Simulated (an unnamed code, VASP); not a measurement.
**One calculation of InAs, two programs**

INCAR

```
SYSTEM = InAs
PREC = Accurate
ENCUT = 400
EDIFF = 1E-6
ISMEAR = 0
SIGMA = 0.05
LREAL = .FALSE.
LASPH = .TRUE.
NELM = 120
ALGO = Normal
ISIF = 2
LWAVE = .FALSE.
LCHARG = .TRUE.
LDIPOL = .TRUE.
IDIPOL = 3
DIPOL = 0.5 0.5 0.380
GGA = PE
IVDW = 12
LELF = .TRUE.
LVHAR = .TRUE.
LVACPOTAV = .TRUE.
NBANDS = 26
GGA_COMPAT = .FALSE.
NELMDL = -8
```

KPOINTS

```
Automatic mesh
0
G
  6 6 1
  0 0 0
```

File POSCAR:

```
InAs
1.0
    4.3353559979      0.0000000000      0.0000000000
   -2.1676779990      3.7545284287      0.0000000000
    0.0000000000      0.0000000000     18.8390615430
In As
2 2
Direct
    0.3333333333      0.6666666667      0.2744048986
    0.2222222222      0.7777777778      0.5201459489
    0.6666666667      0.3333333333      0.2388654015
    0.5555555556      0.4444444444      0.4846064519
```

Input for the unnamed code:

```yaml
crystal:
  lattice:
    - [4.3353559979, 0.0, 0.0]
    - [-2.167677999, 3.7545284287, 0.0]
    - [0.0, 0.0, 18.839061543]
  atoms:
    - { symbol: In, position: [0.3333333333, 0.6666666667, 0.2744048986] }
    - { symbol: As, position: [0.6666666667, 0.3333333333, 0.2388654015] }
    - { symbol: In, position: [0.2222222222, 0.7777777778, 0.5201459489] }
    - { symbol: As, position: [0.5555555556, 0.4444444444, 0.4846064519] }
basis:
  ecutwfc: 420
kpoints:
  mp_grid: { grid: [6, 6, 1] }
hamiltonian:
  xc: pbe
  pseudopotentials: { kind: paw, paw: { folder: soft_1 } }
  dispersion: d3bj
scf:
  occupations: { method: gaussian, width: 0.05 }
output:
  forces: true
  eigenvalues: true
efield:
  axis: 3
  dipole_correction: true
  ramp_width: 0.04
```

Alike in both runs: task single point; functional PBE; dispersion D3(BJ); k mesh 6 × 6 × 1; occupations gaussian, width 0.05 eV; no spin polarisation.

```csv
,VASP,unnamed code
version,VASP 6.6.1,unnamed code
potentials or method,"VASP PAW PBE potentials, release 64 (In_d, As), cutoff 400 eV","scalar-relativistic, plane waves, PAW"
valence electrons in the cell,36,56
```

VASP gave:

```
gap on the k mesh at the Fermi level (eV) : 0.09
least direct gap on the mesh (eV)         : 0.11
rms of the force components (eV/Å)        : 0.053
```

Q: What did the unnamed code give for the same quantities?

A: gap on the k mesh at the Fermi level (eV): 0.10; least direct gap on the mesh (eV): 0.11; rms of the force components (eV/Å): 0.052.

VASP's potentials hold 36 valence electrons a cell and the unnamed code's 56, so a difference there can come from the potentials and not from the codes.

Run times:

|  | unnamed code | VASP |
| --- | --- | --- |
| wall time | 16 s | not given |
| run on | 1 thread | 1 core |
| processor | Intel Xeon Platinum 8488C (Sapphire Rapids) | Intel Xeon Platinum 8488C (Sapphire Rapids) |
| launch command | `dft run input.yaml --threads 1 --pin off --max-ram 3072MiB --backend cpu --events-out ev --progress --plain --runs-dir out` | `mpirun -np 1 vasp_std > vasp.out` |

Each run was timed once on a shared host, so it is rough. A time includes anything else that the run computed. The unnamed code was a development build. These times show the scale of the cost.
